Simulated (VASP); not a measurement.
# Si5Ge (P6/mmm) in VASP: a series of runs

Runs on Si5Ge. Level: PBE. Tasks: single point.

Program: VASP 6.6.1. These are calculated values, not measurements. Logs are shortened: lines on timing, memory, paths and dates and some standing lists are left out, and cuts for length are marked.

## (1) The cell of the first run

The structure is hexagonal, space group P6/mmm (No. 191). The conventional cell has a = 4.553 Å, b = 4.553 Å, c = 5.174 Å, α = 90.00°, β = 90.00°, γ = 120.00°. Within 3.4 Å of Si (site symmetry 3m) lie 8 Si at 2.54 to 2.92 Å and 3 Ge at 2.94 Å. Within 3.4 Å of Si (site symmetry 6/mmm) lie 2 Ge at 2.59 Å and 12 Si at 2.92 Å. Within 3.4 Å of Ge (site symmetry 6/mmm) lie 14 Si at 2.59 to 2.94 Å.

The cell was generated, and may not be a known phase.

## (2) Single point, PBE

File INCAR:

```
SYSTEM = Si5Ge
ALGO = Normal
EDIFF = 1E-6
ENCUT = 500
GGA = PE
GGA_COMPAT = .False.
ISIF = 2
ISMEAR = 0
LASPH = .True.
LCHARG = .False.
LREAL = .False.
LWAVE = .False.
NBANDS = 26
NELM = 120
PREC = Accurate
SIGMA = 0.2
```

File KPOINTS:

```
k-points
0
Gamma
  4 4 3
  0 0 0
```

File POSCAR:

```
Si5Ge
1.0
    4.5534692950      0.0000000026      0.0000000000
   -2.2767346497      3.9434200835      0.0000000000
    0.0000000000      0.0000000000      5.1736287344
Si Ge
5 1
Direct
    0.3333333333      0.6666666667      0.7454546321
    0.6666666667      0.3333333333      0.7454546321
    0.6666666667      0.3333333333      0.2545453679
    0.3333333333      0.6666666667      0.2545453679
    0.0000000000      0.0000000000      0.5000000000
    0.0000000000      0.0000000000      0.0000000000
```

Potentials or basis: VASP PAW PBE potentials, release 64 (Si, Ge_d).

Run with:

```
cat potpaw_PBE.64/Si/POTCAR potpaw_PBE.64/Ge_d/POTCAR > POTCAR
mpirun -np 1 vasp_std > vasp.out
```

OUTCAR:

```text
SYSTEM = Si5Ge
   EDIFF = 1E-6
   ENCUT = 500
   GGA = PE
   ISIF = 2
   ISMEAR = 0
   LASPH = .True.
   LREAL = .False.
   NELM = 120
   PREC = Accurate

 ion  position               nearest neighbor table
   1  0.333  0.667  0.745-   4 2.54   2 2.63   2 2.63   2 2.63   4 2.63   5 2.92   5 2.92   5 2.92
                             6 2.94   6 2.94   6 2.94
   2  0.667  0.333  0.745-   3 2.54   1 2.63   1 2.63   1 2.63   3 2.63   5 2.92   5 2.92   5 2.92
                             6 2.94   6 2.94   6 2.94
   3  0.667  0.333  0.255-   2 2.54   4 2.63   4 2.63   4 2.63   2 2.63   5 2.92   5 2.92   5 2.92
                             6 2.94   6 2.94   6 2.94
   4  0.333  0.667  0.255-   1 2.54   3 2.63   3 2.63   3 2.63   1 2.63   5 2.92   5 2.92   5 2.92
                             6 2.94   6 2.94   6 2.94
   5  0.000  0.000  0.500-   6 2.59   6 2.59   3 2.92   4 2.92   1 2.92   2 2.92   1 2.92   4 2.92
                             2 2.92   3 2.92   2 2.92   3 2.92   1 2.92   4 2.92
   6  0.000  0.000  0.000-   5 2.59   5 2.59   3 2.94   4 2.94   1 2.94   2 2.94   1 2.94   4 2.94
                             2 2.94   3 2.94   2 2.94   3 2.94   1 2.94   4 2.94

  LATTYP: Found a hexagonal cell.
 ALAT       =     4.5534692950
 C/A-ratio  =     1.1361949316

  Lattice vectors:

 A1 = (   4.5534692950,   0.0000000026,   0.0000000000)
 A2 = (  -2.2767346497,   3.9434200835,   0.0000000000)
 A3 = (   0.0000000000,   0.0000000000,   5.1736287344)

Analysis of symmetry for initial positions (statically):
=====================================================================
 Subroutine PRICEL returns:
 Original cell was already a primitive cell.

 Routine SETGRP: Setting up the symmetry group for a
 hexagonal supercell.

 Subroutine GETGRP returns: Found 24 space group operations
 (whereof 24 operations were pure point group operations)
 out of a pool of 24 trial point group operations.

The static configuration has the point symmetry D_6h.

Analysis of symmetry for dynamics (positions and initial velocities):
=====================================================================
 Subroutine PRICEL returns:
 Original cell was already a primitive cell.

 Routine SETGRP: Setting up the symmetry group for a
 hexagonal supercell.

 Subroutine GETGRP returns: Found 24 space group operations
 (whereof 24 operations were pure point group operations)
 out of a pool of 24 trial point group operations.

The dynamic configuration has the point symmetry D_6h.

 Subroutine INISYM returns: Found 24 space group operations
 (whereof 24 operations are pure point group operations),
 and found     1 'primitive' translations

----------------------------------------------------------------------------------------

                                     Primitive cell

  volume of cell :      92.8989

  direct lattice vectors                    reciprocal lattice vectors
     4.553469295  0.000000003  0.000000000     0.219612769  0.126793491  0.000000000
    -2.276734650  3.943420083  0.000000000    -0.000000000  0.253586982  0.000000000
     0.000000000  0.000000000  5.173628734     0.000000000  0.000000000  0.193287932

  length of vectors
     4.553469295  4.553469295  5.173628734     0.253586982  0.253586982  0.193287932

  position of ions in fractional coordinates (direct lattice)
     0.333333333  0.666666667  0.745454632
     0.666666667  0.333333333  0.745454632
     0.666666667  0.333333333  0.254545368
     0.333333333  0.666666667  0.254545368
     0.000000000  0.000000000  0.500000000
     0.000000000  0.000000000  0.000000000

  ion indices of the primitive-cell ions
   primitive index   ion index
                 1           1
                 2           2
                 3           3
                 4           4
                 5           5
                 6           6

----------------------------------------------------------------------------------------

 KPOINTS: k-points

Automatic generation of k-mesh.
 Grid dimensions read from file:
 generate k-points for:    4    4    3

 Generating k-lattice:

  Cartesian coordinates                     Fractional coordinates (reciprocal lattice)
     0.054903192  0.031698373  0.000000000     0.250000000  0.000000000  0.000000000
    -0.000000000  0.063396746  0.000000000     0.000000000  0.250000000  0.000000000
     0.000000000  0.000000000  0.064429311     0.000000000  0.000000000  0.333333333

  Length of vectors
     0.063396746  0.063396746  0.064429311

  Shift w.r.t. Gamma in fractional coordinates (k-lattice)
     0.000000000  0.000000000  0.000000000

 Subroutine IBZKPT returns following result:
 ===========================================

 Found      8 irreducible k-points:

 Following reciprocal coordinates:
            Coordinates               Weight
  0.000000  0.000000  0.000000      1.000000
  0.250000  0.000000  0.000000      6.000000
  0.500000  0.000000  0.000000      3.000000
  0.250000  0.250000  0.000000      6.000000
  0.000000  0.000000  0.333333      2.000000
  0.250000  0.000000  0.333333     12.000000
  0.500000  0.000000  0.333333      6.000000
  0.250000  0.250000  0.333333     12.000000
   k-points           NKPTS =      8   k-points in BZ     NKDIM =      8   number of bands    NBANDS=     26
   number of dos      NEDOS =    301   number of ions     NIONS =      6
   total plane-waves  NPLWV =  51840
   dimension x,y,z NGX =    36 NGY =   36 NGZ =   40
   dimension x,y,z NGXF=    72 NGYF=   72 NGZF=   80
   ions per type =               5   1
   NGX,Y,Z   is equivalent  to a cutoff of  13.14, 13.14, 12.85 a.u.
   NGXF,Y,Z  is equivalent  to a cutoff of  26.29, 26.29, 25.71 a.u.
 SYSTEM =  Si5Ge
   PREC   = accura    normal or accurate (medium, high low for compatibility)
   ISTART =      0    job   : 0-new  1-cont  2-samecut
   ICHARG =      2    charge: 1-file 2-atom 10-const
   ISPIN  =      1    spin polarized calculation?
   LNONCOLLINEAR =      F non collinear calculations
   LSORBIT =      F    spin-orbit coupling
   LASPH  =      T    aspherical Exc in radial PAW
   ENCUT  =  500.0 eV  36.75 Ry    6.06 a.u.   8.30  8.30  9.43*2*pi/ulx,y,z
   NELM   =    120;   NELMIN=  2; NELMDL= -5     # of ELM steps
   EDIFF  = 0.1E-05   stopping-criterion for ELM
   LREAL  =      F    real-space projection
   EDIFFG = 0.1E-04   stopping-criterion for IOM
   NSW    =      0    number of steps for IOM
   IBRION =     -1    ionic relax: 0-MD 1-quasi-New 2-CG
   NFREE  =      0    steps in history (QN), initial steepest desc. (CG)
   ISIF   =      2    stress and relaxation
   ISYM   =      2    0-nonsym 1-usesym 2-fastsym
   POTIM  = 0.5000    time-step for ionic-motion
   TEBEG  =    0.0;   TEEND  =   0.0 temperature during run
   PSTRESS=    0.0 pullay stress
   NELECT =      34.0000    total number of electrons
   NUPDOWN=      -1.0000    fix difference up-down
   EMIN   =  10.00;   EMAX   =-10.00  energy-range for DOS
   EFERMI =   0.00;   METHOD = LEGACY
   ISMEAR =     0;   SIGMA  =   0.20  broadening in eV -4-tet -1-fermi 0-gaus
   EFERMI_NEDOS =   21; number of points for ismear=-14 and -15
   IALGO  =     38    algorithm
   IMIX   =      4    mixing-type and parameters
     AMIX     =   0.40;   BMIX     =  1.00
     AMIX_MAG =   1.60;   BMIX_MAG =  1.00
  volume/ion in A,a.u.               =      15.48       104.49
  Fermi-wavevector in a.u.,A,eV,Ry     =   1.171020  2.212907 18.657497  1.371287
  Thomas-Fermi vector in A             =   2.307470
   LORBIT       =      0    0 simple, 1 ext, 2 COOP (PROOUT), +10 PAW based schemes
   GGA     = PE    functional components
   LHFCALC =     F    Hartree Fock is set to
   AEXX    =    0.0000 exact exchange contribution
   IVDW    =     0    specifies the selected vdW correction
   LEPSILON=     F    determine dielectric tensor
   LRPA    =     F    only Hartree local field effects (RPA)
 non-spin polarized calculation
 Gauss-broadening in eV      SIGMA  =   0.20
  energy-cutoff  :      500.00
  volume of cell :       92.90
 maximum number of plane-waves:      2384
 NGX is ok and might be reduce to    36
   NGX = 17   NGY = 17   NGZ = 19

 number of electron      34.0000008 magnetization

 Free energy of the ion-electron system (eV)
  ---------------------------------------------------
  ext. energy  EPLUGINS =         0.00000000
  ---------------------------------------------------
  free energy    TOTEN  =       -28.93161898 eV

  energy without entropy =      -28.86614740  energy(sigma->0) =      -28.89888319

 E-fermi :   9.0063     XC(G=0): -11.1442

 val. band max:        8.9630312275   @ k =   0.2500   0.2500   0.3333
 cond. band min:       9.2095079144   @ k =   0.2500   0.0000   0.0000
 fundamental gap:      0.2464766869
 Fermi energy:         9.0062888716

 k-point     1 :       0.0000    0.0000    0.0000
  band No.  band energies     occupation
      1     -15.7483      2.00000
      2     -15.7483      2.00000
      3     -15.7315      2.00000
      4     -15.7217      2.00000
      5     -15.7217      2.00000
      6      -4.7977      2.00000
[... 18 lines left out ...]
     25      12.2883      0.00000
     26      12.2883      0.00000

 k-point     2 :       0.2500    0.0000    0.0000
  band No.  band energies     occupation
      1     -15.7485      2.00000
      2     -15.7473      2.00000
      3     -15.7310      2.00000
      4     -15.7223      2.00000
      5     -15.7219      2.00000
      6      -4.2152      2.00000
[... 18 lines left out ...]
     25      14.3376      0.00000
     26      15.0804      0.00000

 k-point     3 :       0.5000    0.0000    0.0000
  band No.  band energies     occupation
      1     -15.7488      2.00000
      2     -15.7463      2.00000
      3     -15.7304      2.00000
      4     -15.7229      2.00000
      5     -15.7220      2.00000
      6      -2.6490      2.00000
[... 18 lines left out ...]
     25      15.9174      0.00000
     26      16.5026      0.00000

 k-point     4 :       0.2500    0.2500    0.0000
  band No.  band energies     occupation
      1     -15.7481      2.00000
      2     -15.7469      2.00000
      3     -15.7304      2.00000
      4     -15.7227      2.00000
      5     -15.7222      2.00000
      6      -3.0645      2.00000
[... 18 lines left out ...]
     25      15.8668      0.00000
     26      16.4248      0.00000

 k-point     5 :       0.0000    0.0000    0.3333
  band No.  band energies     occupation
      1     -15.7483      2.00000
      2     -15.7483      2.00000
      3     -15.7305      2.00000
      4     -15.7218      2.00000
      5     -15.7218      2.00000
      6      -4.1926      2.00000
[... 18 lines left out ...]
     25      14.3421      0.00000
     26      14.9353      0.00000

 k-point     6 :       0.2500    0.0000    0.3333
  band No.  band energies     occupation
      1     -15.7485      2.00000
      2     -15.7473      2.00000
      3     -15.7300      2.00000
      4     -15.7224      2.00000
      5     -15.7220      2.00000
      6      -3.6115      2.00000
[... 18 lines left out ...]
     25      14.9658      0.00000
     26      15.3168      0.00000

 k-point     7 :       0.5000    0.0000    0.3333
  band No.  band energies     occupation
      1     -15.7488      2.00000
      2     -15.7463      2.00000
      3     -15.7294      2.00000
      4     -15.7231      2.00000
      5     -15.7221      2.00000
      6      -2.0562      2.00000
[... 18 lines left out ...]
     25      13.1575      0.00000
     26      14.1263      0.00000

 k-point     8 :       0.2500    0.2500    0.3333
  band No.  band energies     occupation
      1     -15.7481      2.00000
      2     -15.7469      2.00000
      3     -15.7294      2.00000
      4     -15.7228      2.00000
      5     -15.7223      2.00000
      6      -2.4652      2.00000
[... 18 lines left out ...]
     25      14.5669      0.00000
     26      14.6404      0.00000

------------------------ aborting loop because EDIFF is reached ----------------------------------------

  FORCE on cell =-STRESS in cart. coord.  units (eV):
  Direction    XX          YY          ZZ          XY          YZ          ZX
  --------------------------------------------------------------------------------------
  -------------------------------------------------------------------------------------
  Total       -0.0650739     -0.0650739      0.2451773     -0.0000000      0.0000000     -0.0000000
  in kB       -1.1222950     -1.1222950      4.2284389     -0.0000000      0.0000000     -0.0000000
  external PRESSURE =       0.6612830 kB  Pullay stress =       0.0000000 kB

 VOLUME and BASIS-vectors are now :
 -----------------------------------------------------------------------------
  energy-cutoff  :      500.00
  volume of cell :       92.90
      direct lattice vectors                 reciprocal lattice vectors
     4.553469295  0.000000003  0.000000000     0.219612769  0.126793491  0.000000000
    -2.276734650  3.943420083  0.000000000    -0.000000000  0.253586982  0.000000000
     0.000000000  0.000000000  5.173628734     0.000000000  0.000000000  0.193287932

 POSITION                                       TOTAL-FORCE (eV/Angst)
 -----------------------------------------------------------------------------------
     -0.00000      2.62895      3.85671         0.000000     -0.000000     -0.004293
      2.27673      1.31447      3.85671        -0.000000      0.000000     -0.004293
      2.27673      1.31447      1.31692         0.000000     -0.000000      0.004293
     -0.00000      2.62895      1.31692        -0.000000     -0.000000      0.004293
      0.00000      0.00000      2.58681         0.000000      0.000000      0.000000
      0.00000      0.00000      0.00000         0.000000      0.000000      0.000000
 -----------------------------------------------------------------------------------
    total drift:                               -0.000000     -0.000000     -0.000000

  FREE ENERGIE OF THE ION-ELECTRON SYSTEM (eV)
  ---------------------------------------------------
  free  energy   TOTEN  =       -28.9316189816 eV

  energy  without entropy=      -28.8661474013  energy(sigma->0) =      -28.89888319
```

It took 22 s on 1 thread of Intel Xeon 8259CL, shared host; peak memory 0.21 GiB.

What came out:

| Quantity | Value |
| --- | --- |
| Free energy | -28.9316 eV |
| Pressure | 0.1 GPa |
| Largest force | 0.004 eV/Å |
| Band gap on the k mesh | zero (bands 17 and 18 overlap by 3.78 eV) |

Forces on the atoms (eV/Å):
```
Si   0.000  0.000 -0.004
Si   0.000  0.000 -0.004
Si   0.000  0.000  0.004
Si   0.000  0.000  0.004
Si   0.000  0.000  0.000
Ge   0.000  0.000  0.000
```

Caveat: the k points lie up to 0.40 Å⁻¹ apart, too coarse for converged energies and pressures of a metal.

## (3) Single point, PBE

This run uses another cell than the first one, of 16.57 Å³/atom.

File INCAR:

```
ALGO = Normal
EDIFF = 1E-6
ENCUT = 500
GGA = PE
GGA_COMPAT = False
ISIF = 2
ISMEAR = 0
LASPH = True
LCHARG = True
LELF = True
LREAL = False
LVHAR = True
LWAVE = False
NBANDS = 26
NELM = 120
PREC = Accurate
SIGMA = 0.2
```

File KPOINTS:

```
k-points
0
Gamma
  4 4 4
```

File POSCAR:

```
Si5Ge
1.0
    4.9651324883      0.0000000000      0.0000000000
   -2.4825662441      4.2999308680      0.0000000000
    0.0000000000      0.0000000000      4.6566580640
Si Ge
5 1
Direct
    0.5000000000      0.0000000000      0.5000000000
    0.5000000000      0.5000000000      0.5000000000
    0.0000000000      0.5000000000      0.5000000000
    0.3333333333      0.6666666667      0.0000000000
    0.6666666667      0.3333333333      0.0000000000
    0.0000000000      0.0000000000      0.0000000000
```

Potentials or basis: VASP PAW PBE potentials, release 64 (Si, Ge_d).

Run with:

```
cat potpaw_PBE.64/Si/POTCAR potpaw_PBE.64/Ge_d/POTCAR > POTCAR
mpirun -np 1 vasp_std > vasp.out
```

Wall time 30 s (1 thread of Intel Xeon 8259CL, shared host); peak memory 0.21 GiB.

Results (log left out):

* Free energy: -28.0907 eV
* Pressure: -0.1 GPa
* Band gap on the k mesh: zero (bands 17 and 18 overlap by 4.16 eV)

Stress tensor (GPa, compression positive):
```
 0.10  0.00  0.00
 0.00  0.10  0.00
 0.00  0.00 -0.41
```

Levels at points of the mesh, in eV from the Fermi level:
```
           k point  band 14  band 15  band 16  band 17  band 18  band 19  band 20  band 21
(0.00, 0.00, 0.00)    -4.70    -1.62    -1.04     0.01     0.01     0.11     0.11     0.39
(0.50, 0.00, 0.00)    -2.86    -1.79    -0.52    -0.33    -0.29    -0.09     0.56     0.71
(0.00, 0.00, 0.50)    -4.16    -3.15    -3.15    -3.12    -3.12    -0.95     0.90     1.09
(0.50, 0.00, 0.50)     0.43     0.67     0.78     0.88     1.39     1.60     2.07     2.22
```

Caveat: the k points lie up to 0.37 Å⁻¹ apart, too coarse for converged energies and pressures of a metal.

(Part 1 of 2 ends here.)

The gap in the log of VASP goes by the Fermi energy; the results here count the filled bands.